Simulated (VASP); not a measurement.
# Ba2Sr2Pd2F11 (a cell with a defect) in VASP: notebook

Runs on Ba2Sr2Pd2F11 (a cell with a defect). Level: PBE+D3(BJ). Tasks: single point.

Everything below comes from runs of VASP 6.6.1. Logs are shortened: lines on timing, memory, paths and dates and some standing lists are left out, and cuts for length are marked.

## (1) The cell of the first run

The cell holds a defect, 17 atoms: a = 6.187 Å, b = 9.288 Å, c = 9.288 Å, α = 39.09°, β = 90.00°, γ = 90.00°.

## (2) Single point, PBE+D3(BJ)

File INCAR:

```
SYSTEM = Ba2Sr2Pd2F11
PREC = Accurate
ENCUT = 520
EDIFF = 1E-6
ISMEAR = -1
SIGMA = 0.05
LREAL = .False.
LASPH = .True.
NELM = 120
ALGO = Normal
ISIF = 2
LWAVE = .False.
LCHARG = .False.
GGA = PE
IVDW = 12
NELECT = 136.0
NBANDS = 82
GGA_COMPAT = .False.
```

File KPOINTS:

```
regular mesh
0
Gamma
  2 2 2
  0 0 0
```

File POSCAR:

```
Ba2Sr2Pd2F11
1.0
    6.1872080000      0.0000000000      0.0000000000
    0.0000000000      3.1076780000      8.7529930000
    0.0000000000     -3.1076780000      8.7529930000
Ba Sr Pd F
2 2 2 11
Direct
    0.7052777279      0.6499644571      0.7344648461
    0.1790791582      0.0695712307      0.2572998178
    0.6484346413      0.2660649575      0.4752243363
    0.1436350612      0.7969043986      0.9488184644
    0.6765248558      0.9720496876      1.0550055151
    0.1759759814      0.4439904635      0.5801049516
    0.8280148332      0.4170430791      0.1403091317
    0.4143387454     -0.0777539805      0.6163011951
    0.9344764230     -0.0482033091      0.6413147169
    0.8074401249      0.8583357034      0.3399744060
    0.5298027802      0.1721501968      1.0351739722
    0.3506589725      0.6959255775      0.4962266383
    1.0200562192      0.4144970671      0.7861893724
    0.4580256555      0.0186377198      0.8351959346
    0.7945910336      0.6929601151      0.1765938764
    1.0299637575      0.1924430381      0.6817150927
    0.3498508536      0.5208216465      0.3367935715
```

Potentials or basis: VASP PAW PBE potentials, release 64 (Ba_sv, Sr_sv, Pd, F).

The run is started by

```
cat potpaw_PBE.64/Ba_sv/POTCAR potpaw_PBE.64/Sr_sv/POTCAR potpaw_PBE.64/Pd/POTCAR potpaw_PBE.64/F/POTCAR > POTCAR
mpirun -np 1 vasp_std > vasp.out
```

OUTCAR:

```text
SYSTEM = Ba2Sr2Pd2F11
   PREC = Accurate
   ENCUT = 520
   EDIFF = 1E-6
   ISMEAR = -1
   LREAL = .False.
   LASPH = .True.
   NELM = 120
   ISIF = 2
   GGA = PE
   IVDW = 12
   NELECT = 136.0
 IVDW          = 12

 ion  position               nearest neighbor table
   1  0.705  0.650  0.734-   8 2.56  10 2.56   7 2.61   9 2.62  13 2.68  12 2.90  11 3.07   2 4.08
                             3 4.16   4 4.17   2 4.32   2 4.54   3 4.70   4 4.70
   2  0.179  0.070  0.257-  12 2.48  11 2.61  10 2.72   8 2.83  13 2.94   9 3.19   7 3.30   6 3.96
                             5 4.06   1 4.08   5 4.08   1 4.32   1 4.54   3 4.65   4 4.74   4 4.88
   3  0.648  0.266  0.475-  14 2.43  17 2.44   7 2.47   9 2.65  15 2.68   8 2.74  16 2.77   5 3.70
                             6 3.84   6 4.10   1 4.16   4 4.24   4 4.28   4 4.49   4 4.53   2 4.65
   4  0.144  0.797  0.949-   9 2.35  14 2.40  16 2.45  17 2.62  15 2.63   8 2.85   7 3.11   5 3.80
                             6 3.92   6 3.99   5 4.12   1 4.17   3 4.24   3 4.28   3 4.49   3 4.53
   5  0.677  0.972  0.055-  11 1.94  15 2.00  10 2.11  14 2.19   3 3.70   4 3.80   2 4.06   2 4.08
                             4 4.12
   6  0.176  0.444  0.580-  16 1.93  13 1.96  17 2.07  12 2.10   3 3.84   4 3.92   2 3.96   4 3.99
                             3 4.10
   7  0.828  0.417  0.140-   3 2.47   1 2.61   4 3.11   2 3.30
   8  0.414  0.922  0.616-   1 2.56   3 2.74   2 2.83   4 2.85
   9  0.934  0.952  0.641-   4 2.35   1 2.62   3 2.65   2 3.19
  10  0.807  0.858  0.340-   5 2.11   1 2.56   2 2.72
  11  0.530  0.172  0.035-   5 1.94   2 2.61   1 3.07
  12  0.351  0.696  0.496-   6 2.10   2 2.48   1 2.90
  13  0.020  0.414  0.786-   6 1.96   1 2.68   2 2.94
  14  0.458  0.019  0.835-   5 2.19   4 2.40   3 2.43
  15  0.795  0.693  0.177-   5 2.00   4 2.63   3 2.68
  16  0.030  0.192  0.682-   6 1.93   4 2.45   3 2.77
  17  0.350  0.521  0.337-   6 2.07   3 2.44   4 2.62

  LATTYP: Found a base centered orthorhombic cell.
 ALAT       =     6.2153560000
 B/A-ratio  =     2.8165701208
 C/A-ratio  =     0.9954712168

  Lattice vectors:

 A1 = (   0.0000000000,   3.1076780000,  -8.7529930000)
 A2 = (   0.0000000000,   3.1076780000,   8.7529930000)
 A3 = (   6.1872080000,   0.0000000000,   0.0000000000)

Analysis of symmetry for initial positions (statically):
=====================================================================
 Subroutine PRICEL returns:
 Original cell was already a primitive cell.

 Routine SETGRP: Setting up the symmetry group for a
 base centered orthorhombic supercell.

 Subroutine GETGRP returns: Found  1 space group operations
 (whereof  1 operations were pure point group operations)
 out of a pool of  8 trial point group operations.

The static configuration has the point symmetry C_1 .

Analysis of symmetry for dynamics (positions and initial velocities):
[... 134 lines left out ...]
   PSTRESS=    0.0 pullay stress
   NELECT =     136.0000    total number of electrons
   NUPDOWN=      -1.0000    fix difference up-down
   EMIN   =  10.00;   EMAX   =-10.00  energy-range for DOS
   EFERMI =   0.00;   METHOD = LEGACY
   ISMEAR =    -1;   SIGMA  =   0.05  broadening in eV -4-tet -1-fermi 0-gaus
   EFERMI_NEDOS =   21; number of points for ismear=-14 and -15
   IALGO  =     38    algorithm
   IMIX   =      4    mixing-type and parameters
     AMIX     =   0.40;   BMIX     =  1.00
     AMIX_MAG =   1.60;   BMIX_MAG =  1.00
  volume/ion in A,a.u.               =      19.80       133.62
  Fermi-wavevector in a.u.,A,eV,Ry     =   1.210269  2.287077 19.929159  1.464752
  Thomas-Fermi vector in A             =   2.345821
   LORBIT       =      0    0 simple, 1 ext, 2 COOP (PROOUT), +10 PAW based schemes
   GGA     = PE    functional components
   LHFCALC =     F    Hartree Fock is set to
   AEXX    =    0.0000 exact exchange contribution
   IVDW    =    12    specifies the selected vdW correction
   LEPSILON=     F    determine dielectric tensor
   LRPA    =     F    only Hartree local field effects (RPA)
 non-spin polarized calculation
  energy-cutoff  :      520.00
  volume of cell :      336.60
 maximum number of plane-waves:      9096
 NGX is ok and might be reduce to    48
   NGX = 23   NGY = 35   NGZ = 35

 number of electron     136.0000010 magnetization

 Free energy of the ion-electron system (eV)
  ---------------------------------------------------
  ext. energy  EPLUGINS =         0.00000000
  ---------------------------------------------------
  free energy    TOTEN  =       -87.03628702 eV

  energy without entropy =      -87.03622486  energy(sigma->0) =      -87.03625594

 E-fermi :   0.6974     XC(G=0):  -8.3593

 val. band max:        0.1675253545   @ k =   0.0000   0.5000   0.5000
 cond. band min:       1.1827700549   @ k =   0.5000   0.0000   0.5000
 fundamental gap:      1.0152447004
 Fermi energy:         0.6973527392

 k-point     1 :       0.0000    0.0000    0.0000
  band No.  band energies     occupation
      1     -33.0323      2.00000
      2     -32.8562      2.00000
      3     -25.9912      2.00000
      4     -25.2103      2.00000
      5     -22.2513      2.00000
      6     -22.1097      2.00000
[... 653 lines left out ...]
     79       6.8171      0.00000
     80       6.8827      0.00000
 [bands above 80 left out]

------------------------ aborting loop because EDIFF is reached ----------------------------------------

 Edisp (eV)   -2.23271

 E8    (eV) :    -1.0017

  FORCE on cell =-STRESS in cart. coord.  units (eV):
  Direction    XX          YY          ZZ          XY          YZ          ZX
  --------------------------------------------------------------------------------------
  -------------------------------------------------------------------------------------
  Total     -10.01812   -10.00240   -10.91657    -0.82962     2.81423    -2.21014
  in kB     -47.68476   -47.60994   -51.96125    -3.94886    13.39532   -10.51993
  external pressure =      -49.09 kB  Pullay stress =        0.00 kB

 VOLUME and BASIS-vectors are now :
 -----------------------------------------------------------------------------
  energy-cutoff  :      520.00
  volume of cell :      336.60
      direct lattice vectors                 reciprocal lattice vectors
     6.187208000  0.000000000  0.000000000     0.161623789  0.000000000  0.000000000
     0.000000000  3.107678000  8.752993000     0.000000000  0.160891830  0.057123318
     0.000000000 -3.107678000  8.752993000     0.000000000 -0.160891830  0.057123318

 POSITION                                       TOTAL-FORCE (eV/Angst)
 -----------------------------------------------------------------------------------
      4.36370     -0.26260     12.11790        -0.409317     -0.509919     -0.482141
      1.10800     -0.58340      2.86110        -0.490920      0.094002      0.290473
      4.01200     -0.65000      6.48850         0.849813     -0.008685     -0.137284
      0.88870     -0.47210     15.28030        -0.159631     -0.043818      0.148587
      4.18580      2.84988      8.98981        -0.764195     -2.000596     -0.013258
      1.08880     -0.42300      8.96390         1.514711      1.359463      1.045974
[... 9 lines left out ...]
      0.18539     -1.52050      7.65150        -0.809694     -0.146245     -0.242489
      2.16460      0.57190      7.50670        -0.604860     -0.181669     -0.147494
 -----------------------------------------------------------------------------------
    total drift:                                0.001542     -0.000616     -0.000012

  FREE ENERGIE OF THE ION-ELECTRON SYSTEM (eV)
  ---------------------------------------------------
  free  energy   TOTEN  =       -89.2689965383 eV

  energy  without entropy=      -89.2689343788  energy(sigma->0) =      -89.26896546
```

OSZICAR:

```text
N       E                     dE             d eps       ncg     rms          rms(c)
DAV:   1     0.110607468204E+04    0.11061E+04   -0.71707E+04  1312   0.155E+03
DAV:   2     0.425979615554E+01   -0.11018E+04   -0.10695E+04  1544   0.367E+02
DAV:   3    -0.952294001330E+02   -0.99489E+02   -0.98872E+02  1632   0.113E+02
DAV:   4    -0.982414615159E+02   -0.30121E+01   -0.30048E+01  1856   0.175E+01
DAV:   5    -0.983963682809E+02   -0.15491E+00   -0.15488E+00  1904   0.290E+00    0.313E+01
DAV:   6    -0.876098168064E+02    0.10787E+02   -0.56450E+01  1448   0.309E+01    0.216E+01
DAV:   7    -0.870769740565E+02    0.53284E+00   -0.58405E+00  1488   0.133E+01    0.126E+01
DAV:   8    -0.869922697311E+02    0.84704E-01   -0.86913E-01  1536   0.499E+00    0.163E+00
DAV:   9    -0.870121604541E+02   -0.19891E-01   -0.14277E-01  1776   0.152E+00    0.814E-01
DAV:  10    -0.870291593649E+02   -0.16999E-01   -0.21716E-02  1616   0.627E-01    0.278E-01
DAV:  11    -0.870339686034E+02   -0.48092E-02   -0.44990E-03  1648   0.354E-01    0.109E-01
DAV:  12    -0.870357678761E+02   -0.17993E-02   -0.14737E-03  1472   0.177E-01    0.613E-02
DAV:  13    -0.870361514637E+02   -0.38359E-03   -0.31557E-04  1536   0.907E-02    0.347E-02
DAV:  14    -0.870362795016E+02   -0.12804E-03   -0.13802E-04  1472   0.542E-02    0.167E-02
DAV:  15    -0.870362851338E+02   -0.56322E-05   -0.30567E-05  1680   0.312E-02    0.624E-03
DAV:  16    -0.870362868372E+02   -0.17034E-05   -0.42869E-06  1408   0.944E-03    0.355E-03
DAV:  17    -0.870362870186E+02   -0.18139E-06   -0.11680E-06   944   0.621E-03
   1 F= -.89268997E+02 E0= -.89268965E+02  d E =-.621594E-04
```

Run time: 15 min. Hardware: 1 thread of Intel Xeon 8259CL, shared host; peak memory 0.62 GiB.

What came out:

| Quantity | Value |
| --- | --- |
| Free energy | -89.2690 eV |
| Largest force | 2.288 eV/Å |
| Dispersion energy per atom | -0.131 eV |

Forces in eV/Å, atoms in the order of the input:
```
Ba  -0.409 -0.510 -0.482
Ba  -0.491  0.094  0.290
Sr   0.850 -0.009 -0.137
Sr  -0.160 -0.044  0.149
Pd  -0.764 -2.001 -0.013
Pd   1.515  1.359  1.046
F    0.250 -0.002 -0.150
F   -0.199  0.398  0.140
F   -0.384  0.057 -0.632
F    0.542  0.843 -0.584
F   -0.387  1.198  0.501
F   -0.380 -0.591 -0.708
F   -0.109 -0.730  0.243
F    1.039 -0.259  0.969
F    0.503  0.524 -0.241
F   -0.810 -0.146 -0.242
F   -0.605 -0.182 -0.147
```

Levels at points of the mesh, in eV from the Fermi level:
```tsv
k point	band 65	band 66	band 67	band 68	band 69	band 70	band 71	band 72
(0.00, 0.00, 0.00)	-0.74	-0.73	-0.60	-0.53	0.59	1.09	2.62	4.21
(0.50, 0.00, 0.00)	-0.76	-0.72	-0.66	-0.54	0.53	1.06	3.43	4.06
(0.00, 0.50, 0.00)	-0.75	-0.74	-0.66	-0.54	0.55	1.03	3.52	4.03
(0.00, 0.00, 0.50)	-0.75	-0.74	-0.66	-0.54	0.55	1.03	3.44	4.21
(0.50, 0.50, 0.00)	-0.76	-0.73	-0.60	-0.54	0.50	1.00	3.75	4.34
(0.50, 0.00, 0.50)	-0.76	-0.73	-0.60	-0.54	0.49	1.00	3.66	4.41
(0.00, 0.50, 0.50)	-0.74	-0.73	-0.61	-0.53	0.59	1.10	3.07	3.66
(0.50, 0.50, 0.50)	-0.75	-0.72	-0.66	-0.54	0.53	1.06	3.59	4.17
```

Caveat: the k points lie up to 0.54 Å⁻¹ apart; the cell carries a net charge on a neutralising background, which shifts energy and pressure; the cell is charged against a uniform background, so pressure and absolute levels hang on convention; the atoms stand as in a frame of molecular dynamics; spin-orbit coupling is left out, which moves the levels of the heavy elements.

[end of part 1 of 2]
